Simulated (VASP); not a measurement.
# InAs (Imm2) in VASP: single point with LDA

Aim: the single point of InAs with LDA.

Everything below comes from runs of VASP 6.6.1. Logs are shortened: lines on timing, memory, paths and dates and some standing lists are left out, and cuts for length are marked.

**1. The cell of the first run**

The structure is orthorhombic, space group Imm2 (No. 44). The conventional cell has a = 4.251 Å, b = 4.269 Å, c = 6.037 Å, α = 90.00°, β = 90.00°, γ = 90.00°. Within 3.4 Å of In (site symmetry mm2) lie 4 As at 2.61 Å. As (site symmetry mm2) has 4 In at 2.61 Å within 3.4 Å.

**2. Single point, LDA**

File INCAR:

```
ALGO = Normal
EDIFF = 1E-6
ENCUT = 500
GGA = CA
GGA_COMPAT = F
ISIF = 2
ISMEAR = 0
LASPH = T
LCHARG = F
LREAL = F
LWAVE = F
NBANDS = 26
NELM = 120
PREC = Accurate
SIGMA = 0.1
```

File KPOINTS:

```
k-points
0
Gamma
  4 4 4
```

File POSCAR:

```
InAs
1.0
    4.2690885202      0.0000000000      0.0000000000
    0.0000000000      6.0374028843      0.0000000000
    0.0000000000      0.0000000000      4.2514252039
In As
2 2
Direct
    0.0000000000      0.0000000000      0.0000000000
    0.5000000000      0.5000000000      0.5000000000
    0.0000000000      0.2500000000      0.5000000000
    0.5000000000      0.7500000000      0.0000000000
```

Potentials or basis: VASP PAW LDA potentials, release 64 (In_d, As).

Started as:

```
$ cat potpaw_LDA.64/In_d/POTCAR potpaw_LDA.64/As/POTCAR > POTCAR
$ mpirun -np 1 vasp_std > vasp.out
```

OUTCAR:

```text
EDIFF = 1E-6
   ENCUT = 500
   GGA = CA
   ISIF = 2
   ISMEAR = 0
   LASPH = T
   LREAL = F
   NELM = 120
   PREC = Accurate

 ion  position               nearest neighbor table
   1  0.000  0.000  0.000-   3 2.61   3 2.61   4 2.61   4 2.61
   2  0.500  0.500  0.500-   4 2.61   4 2.61   3 2.61   3 2.61
   3  0.000  0.250  0.500-   1 2.61   1 2.61   2 2.61   2 2.61
   4  0.500  0.750  0.000-   2 2.61   2 2.61   1 2.61   1 2.61

  LATTYP: Found a simple orthorhombic cell.
 ALAT       =     4.2514252039
 B/A-ratio  =     1.0041546812
 C/A-ratio  =     1.4200891689

  Lattice vectors:

 A1 = (   0.0000000000,   0.0000000000,   4.2514252039)
 A2 = (   4.2690885202,   0.0000000000,   0.0000000000)
 A3 = (   0.0000000000,   6.0374028843,   0.0000000000)

Analysis of symmetry for initial positions (statically):
=====================================================================
 Subroutine PRICEL returns following result:

  LATTYP: Found a body centered orthorhombic cell.
 ALAT       =     4.2514252039
 B/A-ratio  =     1.0041546812
 C/A-ratio  =     1.4200891689

  Lattice vectors:

 A1 = (  -2.1345442601,  -3.0187014421,  -2.1257126020)
 A2 = (   2.1345442601,  -3.0187014422,   2.1257126020)
 A3 = (  -2.1345442601,   3.0187014422,   2.1257126020)

   2 primitive cells build up your supercell.

 Routine SETGRP: Setting up the symmetry group for a
 simple orthorhombic supercell.

 Subroutine GETGRP returns: Found  4 space group operations
 (whereof  4 operations were pure point group operations)
 out of a pool of  8 trial point group operations.

The static configuration has the point symmetry C_2v.

Analysis of symmetry for dynamics (positions and initial velocities):
=====================================================================
 Subroutine PRICEL returns following result:

  LATTYP: Found a body centered orthorhombic cell.
 ALAT       =     4.2514252039
 B/A-ratio  =     1.0041546812
 C/A-ratio  =     1.4200891689

  Lattice vectors:

 A1 = (  -2.1345442601,  -3.0187014421,  -2.1257126020)
 A2 = (   2.1345442601,  -3.0187014422,   2.1257126020)
 A3 = (  -2.1345442601,   3.0187014422,   2.1257126020)

   2 primitive cells build up your supercell.

 Routine SETGRP: Setting up the symmetry group for a
 simple orthorhombic supercell.

 Subroutine GETGRP returns: Found  4 space group operations
 (whereof  4 operations were pure point group operations)
 out of a pool of  8 trial point group operations.

The dynamic configuration has the point symmetry C_2v.

 Subroutine INISYM returns: Found  4 space group operations
 (whereof  4 operations are pure point group operations),
 and found     2 'primitive' translations

----------------------------------------------------------------------------------------

                                     Primitive cell

  volume of cell :      54.7886

  direct lattice vectors                    reciprocal lattice vectors
    -2.134544260 -3.018701442 -2.125712602    -0.234242039 -0.165634134  0.000000000
     2.134544260 -3.018701442  2.125712602    -0.000000000 -0.165634134  0.235215240
    -2.134544260  3.018701442  2.125712602    -0.234242039  0.000000000  0.235215240

  length of vectors
     4.264679550  4.264679550  4.264679550     0.286886736  0.287681900  0.331957139

  position of ions in fractional coordinates (direct lattice)
     0.000000000  0.000000000  0.000000000
     0.750000000  0.250000000  0.500000000

  ion indices of the primitive-cell ions
   primitive index   ion index
                 1           1
                 2           3

----------------------------------------------------------------------------------------

 KPOINTS: k-points

Automatic generation of k-mesh.
 Grid dimensions read from file:
 generate k-points for:    4    4    4

 Generating k-lattice:

  Cartesian coordinates                     Fractional coordinates (reciprocal lattice)
     0.058560510  0.000000000  0.000000000     0.250000000  0.000000000  0.000000000
     0.000000000  0.041408534  0.000000000     0.000000000  0.250000000  0.000000000
     0.000000000  0.000000000  0.058803810     0.000000000  0.000000000  0.250000000

  Length of vectors
     0.058560510  0.041408534  0.058803810

  Shift w.r.t. Gamma in fractional coordinates (k-lattice)
     0.000000000  0.000000000  0.000000000

 Subroutine IBZKPT returns following result:
 ===========================================

 Found     27 irreducible k-points:

 Following reciprocal coordinates:
            Coordinates               Weight
  0.000000  0.000000  0.000000      1.000000
  0.250000  0.000000  0.000000      2.000000
  0.500000  0.000000  0.000000      1.000000
  0.000000  0.250000  0.000000      2.000000
  0.250000  0.250000  0.000000      4.000000
  0.500000  0.250000  0.000000      2.000000
[... 16 lines left out ...]
  0.250000  0.250000  0.500000      4.000000
  0.500000  0.250000  0.500000      2.000000
 [... further k-points ...]
   k-points           NKPTS =     27   k-points in BZ     NKDIM =     27   number of bands    NBANDS=     26
   number of dos      NEDOS =    301   number of ions     NIONS =      4
   total plane-waves  NPLWV =  49152
   dimension x,y,z NGX =    32 NGY =   48 NGZ =   32
   dimension x,y,z NGXF=    64 NGYF=   96 NGZF=   64
   ions per type =               2   2
   NGX,Y,Z   is equivalent  to a cutoff of  12.46, 13.22, 12.51 a.u.
   NGXF,Y,Z  is equivalent  to a cutoff of  24.92, 26.43, 25.03 a.u.
 SYSTEM =  unknown system
   PREC   = accura    normal or accurate (medium, high low for compatibility)
   ISTART =      0    job   : 0-new  1-cont  2-samecut
   ICHARG =      2    charge: 1-file 2-atom 10-const
   ISPIN  =      1    spin polarized calculation?
   LNONCOLLINEAR =      F non collinear calculations
   LSORBIT =      F    spin-orbit coupling
   LASPH  =      T    aspherical Exc in radial PAW
   ENCUT  =  500.0 eV  36.75 Ry    6.06 a.u.   7.78 11.01  7.75*2*pi/ulx,y,z
   NELM   =    120;   NELMIN=  2; NELMDL= -5     # of ELM steps
   EDIFF  = 0.1E-05   stopping-criterion for ELM
   LREAL  =      F    real-space projection
   EDIFFG = 0.1E-04   stopping-criterion for IOM
   NSW    =      0    number of steps for IOM
   IBRION =     -1    ionic relax: 0-MD 1-quasi-New 2-CG
   NFREE  =      0    steps in history (QN), initial steepest desc. (CG)
   ISIF   =      2    stress and relaxation
   ISYM   =      2    0-nonsym 1-usesym 2-fastsym
   POTIM  = 0.5000    time-step for ionic-motion
   TEBEG  =    0.0;   TEEND  =   0.0 temperature during run
   PSTRESS=    0.0 pullay stress
   NELECT =      36.0000    total number of electrons
   NUPDOWN=      -1.0000    fix difference up-down
   EMIN   =  10.00;   EMAX   =-10.00  energy-range for DOS
   EFERMI =   0.00;   METHOD = LEGACY
   ISMEAR =     0;   SIGMA  =   0.10  broadening in eV -4-tet -1-fermi 0-gaus
   EFERMI_NEDOS =   21; number of points for ismear=-14 and -15
   IALGO  =     38    algorithm
   IMIX   =      4    mixing-type and parameters
     AMIX     =   0.40;   BMIX     =  1.00
     AMIX_MAG =   1.60;   BMIX_MAG =  1.00
  volume/ion in A,a.u.               =      27.39       184.87
  Fermi-wavevector in a.u.,A,eV,Ry     =   1.129629  2.134689 17.361863  1.276061
  Thomas-Fermi vector in A             =   2.266323
   LORBIT       =      0    0 simple, 1 ext, 2 COOP (PROOUT), +10 PAW based schemes
   GGA     = CA    functional components
   LHFCALC =     F    Hartree Fock is set to
   AEXX    =    0.0000 exact exchange contribution
   IVDW    =     0    specifies the selected vdW correction
   LEPSILON=     F    determine dielectric tensor
   LRPA    =     F    only Hartree local field effects (RPA)
 non-spin polarized calculation
 Gauss-broadening in eV      SIGMA  =   0.10
  energy-cutoff  :      500.00
  volume of cell :      109.58
 maximum number of plane-waves:      2808
 NGX is ok and might be reduce to    32
   NGX = 15   NGY = 23   NGZ = 15

 number of electron      36.0000019 magnetization

 Free energy of the ion-electron system (eV)
  ---------------------------------------------------
  ext. energy  EPLUGINS =         0.00000000
  ---------------------------------------------------
  free energy    TOTEN  =       -17.95666502 eV

  energy without entropy =      -17.95427433  energy(sigma->0) =      -17.95546968

 E-fermi :   4.4752     XC(G=0):  -9.4465

 val. band max:        4.4558212259   @ k =   0.0000   0.0000   0.0000
 cond. band min:       5.2500451793   @ k =   0.0000   0.5000   0.5000
 fundamental gap:      0.7942239533
 Fermi energy:         4.4751974794

 k-point     1 :       0.0000    0.0000    0.0000
  band No.  band energies     occupation
      1     -10.1363      2.00000
      2      -9.9476      2.00000
      3      -9.9455      2.00000
      4      -9.9440      2.00000
      5      -9.8629      2.00000
      6      -9.8599      2.00000
[... 18 lines left out ...]
     25      11.7450      0.00000
     26      13.5168      0.00000

 k-point     2 :       0.2500    0.0000    0.0000
  band No.  band energies     occupation
      1     -10.1150      2.00000
      2      -9.9982      2.00000
      3      -9.9347      2.00000
      4      -9.9255      2.00000
      5      -9.8848      2.00000
      6      -9.8748      2.00000
[... 18 lines left out ...]
     25      11.6472      0.00000
     26      11.8121      0.00000

 k-point     3 :       0.5000    0.0000    0.0000
  band No.  band energies     occupation
      1     -10.0725      2.00000
      2     -10.0725      2.00000
      3      -9.9060      2.00000
      4      -9.9060      2.00000
      5      -9.9043      2.00000
      6      -9.9043      2.00000
[... 18 lines left out ...]
     25       9.8692      0.00000
     26       9.8692      0.00000

 k-point     4 :       0.0000    0.2500    0.0000
  band No.  band energies     occupation
      1     -10.1130      2.00000
      2      -9.9789      2.00000
      3      -9.9357      2.00000
      4      -9.9334      2.00000
      5      -9.8758      2.00000
      6      -9.8729      2.00000
[... 18 lines left out ...]
     25      11.9839      0.00000
     26      12.3175      0.00000
[... 496 lines left out ...]
      1     -10.0774      2.00000
      2     -10.0774      2.00000
      3      -9.9091      2.00000
      4      -9.9091      2.00000
      5      -9.9071      2.00000
      6      -9.9071      2.00000
[... 18 lines left out ...]
     25      11.0445      0.00000
     26      11.0445      0.00000

 k-point    23 :       0.2500    0.2500    0.5000
  band No.  band energies     occupation
      1     -10.1025      2.00000
      2     -10.1025      2.00000
      3      -9.8936      2.00000
      4      -9.8936      2.00000
      5      -9.8838      2.00000
      6      -9.8838      2.00000
[... 18 lines left out ...]
     25      10.9446      0.00000
     26      10.9446      0.00000

 k-point    24 :       0.5000    0.2500    0.5000
  band No.  band energies     occupation
      1     -10.1282      2.00000
      2     -10.1282      2.00000
      3      -9.8777      2.00000
      4      -9.8777      2.00000
      5      -9.8634      2.00000
      6      -9.8634      2.00000
[... 18 lines left out ...]
     25      12.0052      0.00000
     26      12.0052      0.00000

 [... further k-points ...]
[... 5 lines left out ...]
  --------------------------------------------------------------------------------------
  -------------------------------------------------------------------------------------
  Total        0.1993180     -0.1757070      0.5495775      0.0000000      0.0000000      0.0000000
  in kB        2.9143202     -2.5690927      8.0356256      0.0000000      0.0000000      0.0000000
  external PRESSURE =       2.7936177 kB  Pullay stress =       0.0000000 kB

 VOLUME and BASIS-vectors are now :
 -----------------------------------------------------------------------------
  energy-cutoff  :      500.00
  volume of cell :      109.58
      direct lattice vectors                 reciprocal lattice vectors
     4.269088520  0.000000000  0.000000000     0.234242039  0.000000000  0.000000000
     0.000000000  6.037402884  0.000000000     0.000000000  0.165634134  0.000000000
     0.000000000  0.000000000  4.251425204     0.000000000  0.000000000  0.235215240

 POSITION                                       TOTAL-FORCE (eV/Angst)
 -----------------------------------------------------------------------------------
      0.00000      0.00000      0.00000        -0.000000     -0.035187      0.000000
      2.13454      3.01870      2.12571         0.000000     -0.035187     -0.000000
      0.00000      1.50935      2.12571        -0.000000      0.035187      0.000000
      2.13454      4.52805      0.00000        -0.000000      0.035187     -0.000000
 -----------------------------------------------------------------------------------
    total drift:                                0.000000     -0.000134     -0.000000

  FREE ENERGIE OF THE ION-ELECTRON SYSTEM (eV)
  ---------------------------------------------------
  free  energy   TOTEN  =       -17.9566650210 eV

  energy  without entropy=      -17.9542743311  energy(sigma->0) =      -17.95546968
```

It took 93 s on 1 thread of Intel Xeon Platinum 8259CL at 2.50GHz (Skylake/Cascade Lake), shared host; peak memory 0.21 GiB.

Results:

```
Free energy            : -17.9567 eV
Pressure               : 0.3 GPa
Largest force          : 0.035 eV/Å
Band gap on the k mesh : 0.01 eV
```

Forces in eV/Å, atoms in the order of the input:
```
In   0.000 -0.035  0.000
In   0.000 -0.035  0.000
As   0.000  0.035  0.000
As   0.000  0.035  0.000
```

Stress tensor (GPa, compression positive):
```
 0.29  0.00  0.00
 0.00 -0.26  0.00
 0.00  0.00  0.80
```

Caveat: the smearing spreads over this small gap; semilocal functionals underestimate gaps, and a narrow one can read as zero; spin-orbit coupling is left out, which moves the levels of the heavy elements.

The gap in the log of VASP goes by the Fermi energy; the results here count the filled bands.